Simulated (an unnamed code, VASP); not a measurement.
## One calculation of Re, two programs

```
Re
1.0
     2.73919    0.00000    0.00000
    -1.36959    2.37221    0.00000
     0.00000    0.00000    4.41187
Re
2
Cartesian
  0.0000 1.5815 1.1030
  1.3696 0.7907 3.3089
```

Alike in both runs: task single point; functional LDA; k mesh 13 × 13 × 7; occupations fermi-dirac, width 0.1 eV; no spin polarisation.

|  | VASP | unnamed code |
| --- | --- | --- |
| version | VASP 6.6.1 | unnamed code |
| potentials or method | VASP PAW LDA potentials, release 64 (Re), cutoff 600 eV | plane waves (800 eV) with PAW, scalar-relativistic |
| valence electrons in the cell | 14 | 30 |

VASP gave:

- pressure (GPa): 1.7
- traceless stress, the component that is largest in VASP (GPa): -0.11

Which values does the unnamed code return?

Pressure (GPa): 0.0; traceless stress, the component that is largest in VASP (GPa): 0.00.

LDA's correlation is that of Perdew and Zunger in VASP and of Perdew and Wang (1992) in the unnamed code. VASP's potentials hold 14 valence electrons a cell and the unnamed code's 30, so a difference there can come from the potentials and not from the codes.

Neither program's run includes spin-orbit coupling.

How long it took:

- unnamed code: 1.3 s of wall time on 2 threads of an Intel Xeon 6975P-C (Granite Rapids), started by `dft run input.yaml --threads 2 --pin off --max-ram 5120MiB --backend cpu --events-out ev --progress --plain --runs-dir out`.

Each time is that of a single run on a shared host, so it is rough. A run may also have computed things that aren't shown. The unnamed code was a development build. These times show the scale of the cost.
